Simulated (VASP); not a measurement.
# Ge (Fd-3m) in VASP: single point with PBE

Aim: the single point of Ge with PBE.

Program: VASP 6.6.1. These are calculated values, not measurements. Logs are shortened: lines on timing, memory, paths and dates and some standing lists are left out, and cuts for length are marked.

### 1 The cell of the first run

The structure is cubic, space group Fd-3m (No. 227). The conventional cell has a = 5.762 Å, b = 5.762 Å, c = 5.762 Å, α = 90.00°, β = 90.00°, γ = 90.00°. Ge (site symmetry -43m) has 4 Ge at 2.49 Å within 3.3 Å.

### 2 Single point, PBE

File POSCAR:

```
Ge
1.0
    0.0000000000      2.8807770256      2.8807770256
    2.8807770256      0.0000000000      2.8807770256
    2.8807770256      2.8807770256      0.0000000000
Ge
2
Direct
    0.0000000000      0.0000000000      0.0000000000
    0.2500000000      0.2500000000      0.2500000000
```

File INCAR.step1:

```
PREC     = Accurate       # precision mode
ENCUT    = 410            # plane-wave cutoff, eV
EDIFF    = 1E-6           # SCF threshold, eV
ISMEAR   = 0              # smearing method
SIGMA    = 0.1            # smearing width, eV
LREAL    = F              # projectors in reciprocal space
LASPH    = T              # aspherical terms in the spheres
NELM     = 120            # most SCF steps
ALGO     = Normal         # electronic algorithm
ISIF     = 2              # what is computed and relaxed
LWAVE    = F              # write WAVECAR
LCHARG   = T              # write CHGCAR
GGA      = PE             # functional
NBANDS   = 21             # bands
GGA_COMPAT= F            
NEDOS    = 2001           # points of the DOS
LORBIT   = 11             # projections on sites
```

File KPOINTS.step1:

```
regular mesh
0
Gamma
  12 12 12
```

File INCAR.step2:

```
PREC     = Accurate       # precision mode
ENCUT    = 410            # plane-wave cutoff, eV
EDIFF    = 1E-6           # SCF threshold, eV
ISMEAR   = -5             # smearing method
SIGMA    = 0.1            # smearing width, eV
LREAL    = F              # projectors in reciprocal space
LASPH    = T              # aspherical terms in the spheres
NELM     = 120            # most SCF steps
ALGO     = Normal         # electronic algorithm
ISIF     = 2              # what is computed and relaxed
LWAVE    = F              # write WAVECAR
LCHARG   = F              # write CHGCAR
GGA      = PE             # functional
LORBIT   = 10             # projections on sites
NBANDS   = 21             # bands
NEDOS    = 1001           # points of the DOS
ICHARG   = 11             # starting density
GGA_COMPAT= F
```

File KPOINTS.step2:

```
regular mesh
0
Gamma
  18 18 18
```

Potentials or basis: VASP PAW PBE potentials, release 64 (Ge_d).

Command:

```bash
$ cat potpaw_PBE.64/Ge_d/POTCAR > POTCAR
$ cp INCAR.step1 INCAR
$ cp KPOINTS.step1 KPOINTS
$ mpirun -np 1 vasp_std > vasp.out
$ cp INCAR.step2 INCAR
$ cp KPOINTS.step2 KPOINTS
$ mpirun -np 1 vasp_std > vasp.out
```

OUTCAR:

```text
PREC = Accurate
   ENCUT = 410
   EDIFF = 1E-6
   ISMEAR = -5
   LREAL = F
   LASPH = T
   NELM = 120
   ISIF = 2
   GGA = PE
   LORBIT = 10
   ICHARG = 11

 ion  position               nearest neighbor table
   1  0.000  0.000  0.000-   2 2.49   2 2.49   2 2.49   2 2.49
   2  0.250  0.250  0.250-   1 2.49   1 2.49   1 2.49   1 2.49

  LATTYP: Found a face centered cubic cell.
 ALAT       =     5.7615540512

  Lattice vectors:

 A1 = (   0.0000000000,   2.8807770256,   2.8807770256)
 A2 = (   2.8807770256,   0.0000000000,   2.8807770256)
 A3 = (   2.8807770256,   2.8807770256,   0.0000000000)

Analysis of symmetry for initial positions (statically):
=====================================================================
 Subroutine PRICEL returns:
 Original cell was already a primitive cell.

 Routine SETGRP: Setting up the symmetry group for a
 face centered cubic supercell.

 Subroutine GETGRP returns: Found 48 space group operations
 (whereof 24 operations were pure point group operations)
 out of a pool of 48 trial point group operations.

The static configuration has the point symmetry T_d .
 The point group associated with its full space group is O_h .

Analysis of symmetry for dynamics (positions and initial velocities):
=====================================================================
 Subroutine PRICEL returns:
 Original cell was already a primitive cell.

 Routine SETGRP: Setting up the symmetry group for a
 face centered cubic supercell.

 Subroutine GETGRP returns: Found 48 space group operations
 (whereof 24 operations were pure point group operations)
 out of a pool of 48 trial point group operations.

The dynamic configuration has the point symmetry T_d .
 The point group associated with its full space group is O_h .

 Subroutine INISYM returns: Found 48 space group operations
 (whereof 24 operations are pure point group operations),
 and found     1 'primitive' translations

----------------------------------------------------------------------------------------

                                     Primitive cell

  volume of cell :      47.8144

  direct lattice vectors                    reciprocal lattice vectors
     0.000000000  2.880777026  2.880777026    -0.173564283  0.173564283  0.173564283
     2.880777026  0.000000000  2.880777026     0.173564283 -0.173564283  0.173564283
     2.880777026  2.880777026  0.000000000     0.173564283  0.173564283 -0.173564283

  length of vectors
     4.074033940  4.074033940  4.074033940     0.300622157  0.300622157  0.300622157

  position of ions in fractional coordinates (direct lattice)
     0.000000000  0.000000000  0.000000000
     0.250000000  0.250000000  0.250000000

  ion indices of the primitive-cell ions
   primitive index   ion index
                 1           1
                 2           2

----------------------------------------------------------------------------------------

 KPOINTS: regular mesh

Automatic generation of k-mesh.
 Grid dimensions read from file:
 generate k-points for:   18   18   18

 Generating k-lattice:

  Cartesian coordinates                     Fractional coordinates (reciprocal lattice)
    -0.009642460  0.009642460  0.009642460     0.055555556  0.000000000  0.000000000
     0.009642460 -0.009642460  0.009642460     0.000000000  0.055555556  0.000000000
     0.009642460  0.009642460 -0.009642460     0.000000000  0.000000000  0.055555556

  Length of vectors
     0.016701231  0.016701231  0.016701231

  Shift w.r.t. Gamma in fractional coordinates (k-lattice)
     0.000000000  0.000000000  0.000000000

 TETIRR: Found    806 inequivalent tetrahedra from    34992

 Subroutine IBZKPT returns following result:
 ===========================================

 Found    195 irreducible k-points:

 Following reciprocal coordinates:
            Coordinates               Weight
  0.000000  0.000000  0.000000      1.000000
  0.055556  0.000000  0.000000      8.000000
  0.111111  0.000000  0.000000      8.000000
  0.166667  0.000000  0.000000      8.000000
  0.222222  0.000000  0.000000      8.000000
  0.277778  0.000000  0.000000      8.000000
[... 16 lines left out ...]
 -0.277778  0.055556  0.000000     24.000000
 -0.222222  0.055556  0.000000     24.000000
 [... further k-points ...]
   k-points           NKPTS =    195   k-points in BZ     NKDIM =    195   number of bands    NBANDS=     21
   number of dos      NEDOS =   1001   number of ions     NIONS =      2
   total plane-waves  NPLWV =  21952
   dimension x,y,z NGX =    28 NGY =   28 NGZ =   28
   dimension x,y,z NGXF=    56 NGYF=   56 NGZF=   56
   ions per type =               2
   NGX,Y,Z   is equivalent  to a cutoff of  11.43, 11.43, 11.43 a.u.
   NGXF,Y,Z  is equivalent  to a cutoff of  22.85, 22.85, 22.85 a.u.
 SYSTEM =  unknown system
   PREC   = accura    normal or accurate (medium, high low for compatibility)
   ISTART =      0    job   : 0-new  1-cont  2-samecut
   ICHARG =     11    charge: 1-file 2-atom 10-const
   ISPIN  =      1    spin polarized calculation?
   LNONCOLLINEAR =      F non collinear calculations
   LSORBIT =      F    spin-orbit coupling
   LASPH  =      T    aspherical Exc in radial PAW
   ENCUT  =  410.0 eV  30.13 Ry    5.49 a.u.   6.73  6.73  6.73*2*pi/ulx,y,z
   NELM   =    120;   NELMIN=  2; NELMDL=  0     # of ELM steps
   EDIFF  = 0.1E-05   stopping-criterion for ELM
   LREAL  =      F    real-space projection
   EDIFFG = 0.1E-04   stopping-criterion for IOM
   NSW    =      0    number of steps for IOM
   IBRION =     -1    ionic relax: 0-MD 1-quasi-New 2-CG
   NFREE  =      0    steps in history (QN), initial steepest desc. (CG)
   ISIF   =      2    stress and relaxation
   ISYM   =      2    0-nonsym 1-usesym 2-fastsym
   POTIM  = 0.5000    time-step for ionic-motion
   TEBEG  =    0.0;   TEEND  =   0.0 temperature during run
   PSTRESS=    0.0 pullay stress
   NELECT =      28.0000    total number of electrons
   NUPDOWN=      -1.0000    fix difference up-down
   EMIN   =  10.00;   EMAX   =-10.00  energy-range for DOS
   EFERMI =   0.00;   METHOD = LEGACY
   ISMEAR =    -5;   SIGMA  =   0.10  broadening in eV -4-tet -1-fermi 0-gaus
   EFERMI_NEDOS =   21; number of points for ismear=-14 and -15
   IALGO  =     38    algorithm
   IMIX   =      4    mixing-type and parameters
     AMIX     =   0.40;   BMIX     =  1.00
     AMIX_MAG =   1.60;   BMIX_MAG =  1.00
  volume/ion in A,a.u.               =      23.91       161.33
  Fermi-wavevector in a.u.,A,eV,Ry     =   1.369645  2.588253 25.523524  1.875926
  Thomas-Fermi vector in A             =   2.495501
   LORBIT       =     10    0 simple, 1 ext, 2 COOP (PROOUT), +10 PAW based schemes
   GGA     = PE    functional components
   LHFCALC =     F    Hartree Fock is set to
   AEXX    =    0.0000 exact exchange contribution
   IVDW    =     0    specifies the selected vdW correction
   LEPSILON=     F    determine dielectric tensor
   LRPA    =     F    only Hartree local field effects (RPA)
 non-spin polarized calculation
 Fermi weights with tetrahedron method with Bloechl corrections
  energy-cutoff  :      410.00
  volume of cell :       47.81
 maximum number of plane-waves:       934

 number of electron      27.9999983 magnetization

 Free energy of the ion-electron system (eV)
  ---------------------------------------------------
  ext. energy  EPLUGINS =         0.00000000
  ---------------------------------------------------
  free energy    TOTEN  =        -9.03795666 eV

  energy without entropy =       -9.03795666  energy(sigma->0) =       -9.03795666

 E-fermi :   4.4731     XC(G=0):  -9.6689

 val. band max:        4.4714151193   @ k =   0.0000   0.0000   0.0000
 cond. band min:       4.4714167114   @ k =   0.0000   0.0000   0.0000
 fundamental gap:      0.0000015921
 Fermi energy:         4.4730871645

 k-point     1 :       0.0000    0.0000    0.0000
  band No.  band energies     occupation
      1     -20.2665      2.00000
      2     -20.2665      2.00000
      3     -20.2665      2.00000
      4     -20.2341      2.00000
      5     -20.2341      2.00000
      6     -20.0520      2.00000
[... 13 lines left out ...]
     20      13.8132      0.00000
     21      13.8132      0.00000

 k-point     2 :       0.0556    0.0000    0.0000
  band No.  band energies     occupation
      1     -20.2684      2.00000
      2     -20.2684      2.00000
      3     -20.2662      2.00000
      4     -20.2320      2.00000
      5     -20.2320      2.00000
      6     -20.0556      2.00000
[... 13 lines left out ...]
     20      13.5175      0.00000
     21      13.5175      0.00000

 k-point     3 :       0.1111    0.0000    0.0000
  band No.  band energies     occupation
      1     -20.2724      2.00000
      2     -20.2724      2.00000
      3     -20.2647      2.00000
      4     -20.2264      2.00000
      5     -20.2264      2.00000
      6     -20.0615      2.00000
[... 13 lines left out ...]
     20      13.0683      0.00000
     21      13.0683      0.00000

 k-point     4 :       0.1667    0.0000    0.0000
  band No.  band energies     occupation
      1     -20.2767      2.00000
      2     -20.2767      2.00000
      3     -20.2627      2.00000
      4     -20.2196      2.00000
      5     -20.2196      2.00000
      6     -20.0675      2.00000
[... 13 lines left out ...]
     20      12.7526      0.00000
     21      12.7526      0.00000

 k-point     5 :       0.2222    0.0000    0.0000
  band No.  band energies     occupation
      1     -20.2806      2.00000
      2     -20.2806      2.00000
      3     -20.2604      2.00000
      4     -20.2129      2.00000
      5     -20.2129      2.00000
      6     -20.0729      2.00000
[... 13 lines left out ...]
     20      12.6642      0.00000
     21      12.6642      0.00000
[... 382 lines left out ...]
     20      13.7583      0.00000
     21      15.0889      0.00000

 k-point    22 :      -0.3333    0.0556    0.0000
  band No.  band energies     occupation
      1     -20.2883      2.00000
      2     -20.2870      2.00000
      3     -20.2515      2.00000
      4     -20.2035      2.00000
      5     -20.1970      2.00000
      6     -20.0869      2.00000
[... 13 lines left out ...]
     20      13.0213      0.00000
     21      14.3107      0.00000

 k-point    23 :      -0.2778    0.0556    0.0000
  band No.  band energies     occupation
      1     -20.2868      2.00000
      2     -20.2844      2.00000
      3     -20.2548      2.00000
      4     -20.2076      2.00000
      5     -20.2006      2.00000
      6     -20.0849      2.00000
[... 13 lines left out ...]
     20      12.5019      0.00000
     21      13.6972      0.00000

 k-point    24 :      -0.2222    0.0556    0.0000
  band No.  band energies     occupation
      1     -20.2843      2.00000
      2     -20.2808      2.00000
      3     -20.2584      2.00000
      4     -20.2128      2.00000
      5     -20.2060      2.00000
      6     -20.0811      2.00000
[... 13 lines left out ...]
     20      12.4884      0.00000
     21      13.3094      0.00000

 [... further k-points ...]
[... 5 lines left out ...]
  --------------------------------------------------------------------------------------
  -------------------------------------------------------------------------------------
  Total       -0.2023657     -0.2023657     -0.2023657      0.0000000      0.0000000      0.0000000
  in kB       -6.7809181     -6.7809181     -6.7809181      0.0000000      0.0000000      0.0000000
  external PRESSURE =      -6.7809181 kB  Pullay stress =       0.0000000 kB

 VOLUME and BASIS-vectors are now :
 -----------------------------------------------------------------------------
  energy-cutoff  :      410.00
  volume of cell :       47.81
      direct lattice vectors                 reciprocal lattice vectors
     0.000000000  2.880777026  2.880777026    -0.173564283  0.173564283  0.173564283
     2.880777026  0.000000000  2.880777026     0.173564283 -0.173564283  0.173564283
     2.880777026  2.880777026  0.000000000     0.173564283  0.173564283 -0.173564283

 POSITION                                       TOTAL-FORCE (eV/Angst)
 -----------------------------------------------------------------------------------
      0.00000      0.00000      0.00000        -0.000000     -0.000000     -0.000000
      1.44039      1.44039      1.44039         0.000000      0.000000      0.000000
 -----------------------------------------------------------------------------------
    total drift:                                0.000000      0.000000      0.000000

  FREE ENERGIE OF THE ION-ELECTRON SYSTEM (eV)
  ---------------------------------------------------
  free  energy   TOTEN  =        -9.0379566601 eV

  energy  without entropy=       -9.0379566601  energy(sigma->0) =       -9.03795666

 total charge

# of ion       s       p       d       tot
------------------------------------------
    1        1.136   1.209  10.015  12.361
    2        1.136   1.209  10.015  12.361
--------------------------------------------------
tot          2.273   2.417  20.031  24.721
```

Wall time 1.9 min (1 thread of Intel Xeon (Emerald Rapids), shared host); peak memory 0.22 GiB.

Results:

```
Valence electrons inside the program's atomic spheres : Ge 12.36
```

Levels at points of the mesh, in eV from the Fermi level:
| k point | band 11 | band 12 | band 13 | band 14 | band 15 | band 16 | band 17 | band 18 |
| --- | --- | --- | --- | --- | --- | --- | --- | --- |
| (0.00, 0.00, 0.00) | -12.37 | -0.45 | 0.00 | 0.00 | 0.00 | 2.53 | 2.53 | 2.53 |
| (0.50, 0.00, 0.00) | -10.41 | -7.36 | -1.32 | -1.32 | 0.03 | 3.72 | 3.72 | 7.10 |
| (0.50, 0.50, 0.00) | -8.69 | -8.69 | -2.89 | -2.89 | 0.82 | 0.82 | 9.07 | 9.07 |
